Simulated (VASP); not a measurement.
# SnO in VASP: a series of runs

SnO is run at these levels: PBE+D3(BJ); tasks: single point.

All numbers are computed with VASP 6.6.1; they aren't measurements. Logs are shortened: lines on timing, memory, paths and dates and some standing lists are left out, and cuts for length are marked.

## Step 1: The cell of the first run

The cell holds a slab with vacuum, 8 atoms: a = 3.940 Å, b = 3.376 Å, c = 22.827 Å, α = 90.00°, β = 90.00°, γ = 90.00°.

## Step 2: Single point, PBE+D3(BJ) (layers slid over each other)

INCAR reads:

```
ALGO     = Normal         # electronic algorithm
DIPOL    = 0.5 0.5 0.398
EDIFF    = 1E-6           # SCF threshold, eV
ENCUT    = 520            # plane-wave cutoff, eV
GGA      = PE             # functional
GGA_COMPAT= F            
IDIPOL   = 3            
ISIF     = 2              # what is computed and relaxed
ISMEAR   = 0              # smearing method
IVDW     = 12             # dispersion correction
LASPH    = T              # aspherical terms in the spheres
LCHARG   = T              # write CHGCAR
LDIPOL   = T            
LELF     = T              # ELF
LREAL    = F              # projectors in reciprocal space
LVACPOTAV= T            
LVHAR    = T            
LWAVE    = F              # write WAVECAR
NBANDS   = 50             # bands
NELM     = 120            # most SCF steps
NELMDL   = -8           
PREC     = Accurate       # precision mode
SIGMA    = 0.05           # smearing width, eV
```

KPOINTS reads:

```
k-points
0
Gamma
  7 8 1
```

POSCAR reads:

```
SnO
1.0
    3.9397262509      0.0000000000      0.0000000000
    0.0000000000      3.3762899798      0.0000000000
    0.0000000000      0.0000000000     22.8268109080
Sn O
4 4
Direct
    0.1289479336      0.2500000000      0.3138154288
    0.6289479336      0.7500000000      0.1971366048
    1.2956146003      0.9166666667      0.5991555703
    0.7956146003      0.4166666667      0.4824767462
    0.4310520664      0.7500000000      0.2846288196
   -0.0689479336      0.2500000000      0.2263232140
    0.9935104675      0.4166666667      0.5699689611
    1.4935104675      0.9166666667      0.5116633555
```

Potentials or basis: VASP PAW PBE potentials, release 64 (Sn_d, O).

On the command line:

```bash
$ cat potpaw_PBE.64/Sn_d/POTCAR potpaw_PBE.64/O/POTCAR > POTCAR
$ mpirun -np 1 vasp_std > vasp.out
```

OUTCAR:

```text
EDIFF = 1E-6
   ENCUT = 520
   GGA = PE
   ISIF = 2
   ISMEAR = 0
   IVDW = 12
   LASPH = T
   LREAL = F
   NELM = 120
   NELMDL = -8
   PREC = Accurate
 IVDW          = 12

 ion  position               nearest neighbor table
   1  0.129  0.250  0.314-   6 2.14   5 2.17   5 2.17   2 3.72   2 3.72   2 3.72   2 3.72
   2  0.629  0.750  0.197-   5 2.14   6 2.17   6 2.17   1 3.72   1 3.72   1 3.72   1 3.72
   3  0.296  0.917  0.599-   8 2.14   7 2.17   7 2.17   4 3.72   4 3.72   4 3.72   4 3.72
   4  0.796  0.417  0.482-   7 2.14   8 2.17   8 2.17   3 3.72   3 3.72   3 3.72   3 3.72
   5  0.431  0.750  0.285-   2 2.14   1 2.17   1 2.17
   6  0.931  0.250  0.226-   1 2.14   2 2.17   2 2.17
   7  0.994  0.417  0.570-   4 2.14   3 2.17   3 2.17
   8  0.494  0.917  0.512-   3 2.14   4 2.17   4 2.17

  LATTYP: Found a simple orthorhombic cell.
 ALAT       =     3.3762899798
 B/A-ratio  =     1.1668802960
 C/A-ratio  =     6.7609153967

  Lattice vectors:

 A1 = (   0.0000000000,  -3.3762899798,   0.0000000000)
 A2 = (   3.9397262509,   0.0000000000,   0.0000000000)
 A3 = (   0.0000000000,   0.0000000000,  22.8268109080)

Analysis of symmetry for initial positions (statically):
=====================================================================
 Subroutine PRICEL returns:
 Original cell was already a primitive cell.

 Routine SETGRP: Setting up the symmetry group for a
 simple orthorhombic supercell.

 Subroutine GETGRP returns: Found  2 space group operations
 (whereof  1 operations were pure point group operations)
 out of a pool of  8 trial point group operations.

The static configuration has the point symmetry C_1 .
 The point group associated with its full space group is S_2 .

Analysis of symmetry for dynamics (positions and initial velocities):
=====================================================================
 Subroutine PRICEL returns:
 Original cell was already a primitive cell.

 Routine SETGRP: Setting up the symmetry group for a
 simple orthorhombic supercell.

 Subroutine GETGRP returns: Found  2 space group operations
 (whereof  1 operations were pure point group operations)
 out of a pool of  8 trial point group operations.

The dynamic configuration has the point symmetry C_1 .
 The point group associated with its full space group is S_2 .

 Subroutine INISYM returns: Found  2 space group operations
 (whereof  1 operations are pure point group operations),
 and found     1 'primitive' translations

----------------------------------------------------------------------------------------

                                     Primitive cell

  volume of cell :     303.6344

  direct lattice vectors                    reciprocal lattice vectors
     3.939726251  0.000000000  0.000000000     0.253824742  0.000000000  0.000000000
     0.000000000  3.376289980  0.000000000     0.000000000  0.296183090  0.000000000
     0.000000000  0.000000000 22.826810908     0.000000000  0.000000000  0.043808134

  length of vectors
     3.939726251  3.376289980 22.826810908     0.253824742  0.296183090  0.043808134

  position of ions in fractional coordinates (direct lattice)
     0.128947934  0.250000000  0.313815429
     0.628947934  0.750000000  0.197136605
     0.295614600  0.916666667  0.599155570
     0.795614600  0.416666667  0.482476746
     0.431052066  0.750000000  0.284628820
     0.931052066  0.250000000  0.226323214
     0.993510468  0.416666667  0.569968961
     0.493510468  0.916666667  0.511663355

  ion indices of the primitive-cell ions
   primitive index   ion index
                 1           1
                 2           2
                 3           3
                 4           4
                 5           5
                 6           6
                 7           7
                 8           8

----------------------------------------------------------------------------------------

 KPOINTS: k-points

Automatic generation of k-mesh.
 Grid dimensions read from file:
 generate k-points for:    7    8    1

 Generating k-lattice:

  Cartesian coordinates                     Fractional coordinates (reciprocal lattice)
     0.036260677  0.000000000  0.000000000     0.142857143  0.000000000  0.000000000
     0.000000000  0.037022886  0.000000000     0.000000000  0.125000000  0.000000000
     0.000000000  0.000000000  0.043808134     0.000000000  0.000000000  1.000000000

  Length of vectors
     0.036260677  0.037022886  0.043808134

  Shift w.r.t. Gamma in fractional coordinates (k-lattice)
     0.000000000  0.000000000  0.000000000

 Subroutine IBZKPT returns following result:
 ===========================================

 Found     29 irreducible k-points:

 Following reciprocal coordinates:
            Coordinates               Weight
  0.000000  0.000000  0.000000      1.000000
  0.142857  0.000000  0.000000      2.000000
  0.285714  0.000000  0.000000      2.000000
  0.428571  0.000000  0.000000      2.000000
  0.000000  0.125000  0.000000      2.000000
  0.142857  0.125000  0.000000      2.000000
[... 16 lines left out ...]
 -0.285714  0.375000  0.000000      2.000000
  0.428571  0.375000  0.000000      2.000000
 [... further k-points ...]
   k-points           NKPTS =     29   k-points in BZ     NKDIM =     29   number of bands    NBANDS=     50
   number of dos      NEDOS =    301   number of ions     NIONS =      8
   total plane-waves  NPLWV = 151200
   dimension x,y,z NGX =    30 NGY =   28 NGZ =  180
   dimension x,y,z NGXF=    60 NGYF=   56 NGZF=  360
   ions per type =               4   4
   NGX,Y,Z   is equivalent  to a cutoff of  12.66, 13.79, 13.11 a.u.
   NGXF,Y,Z  is equivalent  to a cutoff of  25.32, 27.57, 26.22 a.u.
 SYSTEM =  unknown system
   PREC   = accura    normal or accurate (medium, high low for compatibility)
   ISTART =      0    job   : 0-new  1-cont  2-samecut
   ICHARG =      2    charge: 1-file 2-atom 10-const
   ISPIN  =      1    spin polarized calculation?
   LNONCOLLINEAR =      F non collinear calculations
   LSORBIT =      F    spin-orbit coupling
   LASPH  =      T    aspherical Exc in radial PAW
   ENCUT  =  520.0 eV  38.22 Ry    6.18 a.u.   7.33  6.28 42.44*2*pi/ulx,y,z
   NELM   =    120;   NELMIN=  2; NELMDL= -8     # of ELM steps
   EDIFF  = 0.1E-05   stopping-criterion for ELM
   LREAL  =      F    real-space projection
   EDIFFG = 0.1E-04   stopping-criterion for IOM
   NSW    =      0    number of steps for IOM
   IBRION =     -1    ionic relax: 0-MD 1-quasi-New 2-CG
   NFREE  =      0    steps in history (QN), initial steepest desc. (CG)
   ISIF   =      2    stress and relaxation
   ISYM   =      2    0-nonsym 1-usesym 2-fastsym
   POTIM  = 0.5000    time-step for ionic-motion
   TEBEG  =    0.0;   TEEND  =   0.0 temperature during run
   PSTRESS=    0.0 pullay stress
   NELECT =      80.0000    total number of electrons
   NUPDOWN=      -1.0000    fix difference up-down
   EMIN   =  10.00;   EMAX   =-10.00  energy-range for DOS
   EFERMI =   0.00;   METHOD = LEGACY
   ISMEAR =     0;   SIGMA  =   0.05  broadening in eV -4-tet -1-fermi 0-gaus
   EFERMI_NEDOS =   21; number of points for ismear=-14 and -15
   IALGO  =     38    algorithm
   IMIX   =      4    mixing-type and parameters
     AMIX     =   0.40;   BMIX     =  1.00
     AMIX_MAG =   1.60;   BMIX_MAG =  1.00
  volume/ion in A,a.u.               =      37.95       256.13
  Fermi-wavevector in a.u.,A,eV,Ry     =   1.049513  1.983292 14.986511  1.101478
  Thomas-Fermi vector in A             =   2.184479
   LORBIT       =      0    0 simple, 1 ext, 2 COOP (PROOUT), +10 PAW based schemes
   GGA     = PE    functional components
   LHFCALC =     F    Hartree Fock is set to
   AEXX    =    0.0000 exact exchange contribution
   IVDW    =    12    specifies the selected vdW correction
   LEPSILON=     F    determine dielectric tensor
   LRPA    =     F    only Hartree local field effects (RPA)
 non-spin polarized calculation
 Gauss-broadening in eV      SIGMA  =   0.05
  energy-cutoff  :      520.00
  volume of cell :      303.63
 maximum number of plane-waves:      8229
 NGX is ok and might be reduce to    30
   NGX = 15   NGY = 13   NGZ = 85

 dipolmoment           0.000000      0.000000      0.000053 electrons x Angstroem

 number of electron      80.0000008 magnetization

 dipolmoment           0.000000      0.000000     -0.000005 electrons x Angstroem

 Free energy of the ion-electron system (eV)
  ---------------------------------------------------
  ext. energy  EPLUGINS =         0.00000000
  ---------------------------------------------------
  free energy    TOTEN  =       -44.73878788 eV

  energy without entropy =      -44.73878788  energy(sigma->0) =      -44.73878788

 E-fermi :   0.1975     XC(G=0):  -5.5515

 val. band max:       -0.0512310725   @ k =   0.2857   0.3750   0.0000
 cond. band min:       1.9808947653   @ k =   0.0000   0.5000   0.0000
 fundamental gap:      2.0321258379
 Fermi energy:         0.1974826749

 k-point     1 :       0.0000    0.0000    0.0000
  band No.  band energies     occupation
      1     -20.8227      2.00000
      2     -20.8226      2.00000
      3     -20.5142      2.00000
      4     -20.5139      2.00000
      5     -20.4505      2.00000
      6     -20.4500      2.00000
[... 42 lines left out ...]
     49       5.8704      0.00000
     50       6.2818      0.00000

 k-point     2 :       0.1429    0.0000    0.0000
  band No.  band energies     occupation
      1     -20.8122      2.00000
      2     -20.8119      2.00000
      3     -20.5301      2.00000
      4     -20.5298      2.00000
      5     -20.4440      2.00000
      6     -20.4435      2.00000
[... 1158 lines left out ...]
 k-point    24 :       0.4286    0.3750    0.0000
  band No.  band energies     occupation
      1     -20.8077      2.00000
      2     -20.8070      2.00000
      3     -20.7851      2.00000
      4     -20.7850      2.00000
      5     -20.4191      2.00000
      6     -20.4182      2.00000
[... 42 lines left out ...]
     49       6.2162      0.00000
     50       6.5623      0.00000

 [... further k-points ...]

------------------------ aborting loop because EDIFF is reached ----------------------------------------

 Edisp (eV)   -1.34958

 E8    (eV) :    -0.5997

  FORCE on cell =-STRESS in cart. coord.  units (eV):
  Direction    XX          YY          ZZ          XY          YZ          ZX
  --------------------------------------------------------------------------------------
  -------------------------------------------------------------------------------------
  Total       0.13809     0.21505     0.31116    -0.11149     0.19519    -0.24389
  in kB       0.72863     1.13476     1.64189    -0.58831     1.02993    -1.28691
  external pressure =        1.17 kB  Pullay stress =        0.00 kB

 VOLUME and BASIS-vectors are now :
 -----------------------------------------------------------------------------
  energy-cutoff  :      520.00
  volume of cell :      303.63
      direct lattice vectors                 reciprocal lattice vectors
     3.939726251  0.000000000  0.000000000     0.253824742  0.000000000  0.000000000
     0.000000000  3.376289980  0.000000000     0.000000000  0.296183090  0.000000000
     0.000000000  0.000000000 22.826810908     0.000000000  0.000000000  0.043808134

 POSITION                                       TOTAL-FORCE (eV/Angst)
 -----------------------------------------------------------------------------------
      0.50802      0.84407      7.16341         0.002099     -0.027606      0.059783
      2.47788      2.53222      4.50000        -0.024795     -0.003402     -0.073446
      1.16464      3.09493     13.67681         0.024795      0.003402      0.073446
      3.13450      1.40679     11.01341        -0.002099      0.027606     -0.059783
      1.69823      2.53222      6.49717         0.065410     -0.019061      0.030480
      3.66809      0.84407      5.16624         0.016023      0.005224     -0.023198
      3.91416      1.40679     13.01057        -0.016023     -0.005224      0.023198
      1.94430      3.09493     11.67964        -0.065410      0.019061     -0.030480
 -----------------------------------------------------------------------------------
    total drift:                                0.000258      0.000108     -0.000470

  FREE ENERGIE OF THE ION-ELECTRON SYSTEM (eV)
  ---------------------------------------------------
  free  energy   TOTEN  =       -46.0883725361 eV

  energy  without entropy=      -46.0883725361  energy(sigma->0) =      -46.08837254

 vacuum level on the upper side and lower side of the slab         5.122         5.122
```

Wall time 7.7 min (1 thread of AMD EPYC 9R45 (Zen 5), shared host); peak memory 0.58 GiB.

Results:

| Item | Value |
| --- | --- |
| Free energy | -46.0884 eV |
| Largest force | 0.078 eV/Å |
| Band gap on the k mesh | 2.03 eV (least direct gap 2.07 eV) |
| Dispersion energy per atom | -0.169 eV |

Forces in eV/Å, atoms in the order of the input:
```
Sn   0.002 -0.028  0.060
Sn  -0.025 -0.003 -0.073
Sn   0.025  0.003  0.073
Sn  -0.002  0.028 -0.060
O    0.065 -0.019  0.030
O    0.016  0.005 -0.023
O   -0.016 -0.005  0.023
O   -0.065  0.019 -0.030
```

Levels at points of the mesh, in eV from the valence-band top:
```csv
k point,band 38,band 39,band 40,band 41,band 42,band 43
"(0.00, 0.00, 0.00)",-1.54,-0.72,-0.14,3.22,3.40,3.46
"(0.00, 0.50, 0.00)",-0.50,-0.50,-0.04,2.03,2.41,2.44
```

Caveat: the cell differs from its parent crystal (layers slid over each other); spin-orbit coupling is left out, which moves the levels of the heavy elements.

## Step 3: Single point, PBE+D3(BJ) (layers slid over each other)

INCAR reads:

```
SYSTEM = SnO
PREC = Accurate
ENCUT = 520
EDIFF = 1E-6
ISMEAR = 0
SIGMA = 0.05
LREAL = .False.
LASPH = .True.
NELM = 120
ALGO = Normal
ISIF = 2
LWAVE = .False.
LCHARG = .False.
LDIPOL = .True.
IDIPOL = 3
DIPOL = 0.5 0.5 0.398
GGA = PE
IVDW = 12
NBANDS = 50
GGA_COMPAT = .False.
NELMDL = -8
```

KPOINTS reads:

```
Automatic mesh
0
Gamma
  7 8 1
  0 0 0
```

POSCAR reads:

```
SnO
1.0
    3.9397262509      0.0000000000      0.0000000000
    0.0000000000      3.3762899798      0.0000000000
    0.0000000000      0.0000000000     22.8268109080
Sn O
4 4
Direct
    0.1289479336      0.2500000000      0.3138154288
    0.6289479336      0.7500000000      0.1971366048
    1.4622812669      1.0833333333      0.5991555703
    0.9622812669      0.5833333333      0.4824767462
    0.4310520664      0.7500000000      0.2846288196
   -0.0689479336      0.2500000000      0.2263232140
    1.1601771341      0.5833333333      0.5699689611
    1.6601771341      1.0833333333      0.5116633555
```

Potentials or basis: VASP PAW PBE potentials, release 64 (Sn_d, O).

On the command line:

```bash
$ cat potpaw_PBE.64/Sn_d/POTCAR potpaw_PBE.64/O/POTCAR > POTCAR
$ mpirun -np 1 vasp_std > vasp.out
```

Run time: 7.5 min. Hardware: 1 thread of AMD EPYC 9R45 (Zen 5), shared host; peak memory 0.57 GiB.

It converged, with:

```yaml
Free_energy: -46.0988 eV
Largest_force: 0.087 eV/Å
Band_gap_on_the_k_mesh: 2.01 eV (least direct gap 2.42 eV)
Dispersion_energy_per_atom: -0.169 eV
```

Forces on the atoms (eV/Å):
```
Sn  -0.032 -0.036  0.072
Sn  -0.023 -0.004 -0.077
Sn   0.023  0.004  0.077
Sn   0.032  0.036 -0.072
O    0.047 -0.025  0.050
O    0.018  0.006 -0.034
O   -0.018 -0.006  0.034
O   -0.047  0.025 -0.050
```

Levels at points of the mesh, in eV from the valence-band top:
| k point | band 38 | band 39 | band 40 | band 41 | band 42 | band 43 |
| --- | --- | --- | --- | --- | --- | --- |
| (0.00, 0.00, 0.00) | -1.51 | -0.71 | -0.10 | 3.25 | 3.44 | 3.48 |
| (0.00, 0.50, 0.00) | -0.48 | -0.47 | -0.26 | 2.23 | 2.43 | 2.49 |

Caveat: the cell differs from its parent crystal (layers slid over each other); spin-orbit coupling is left out, which moves the levels of the heavy elements.
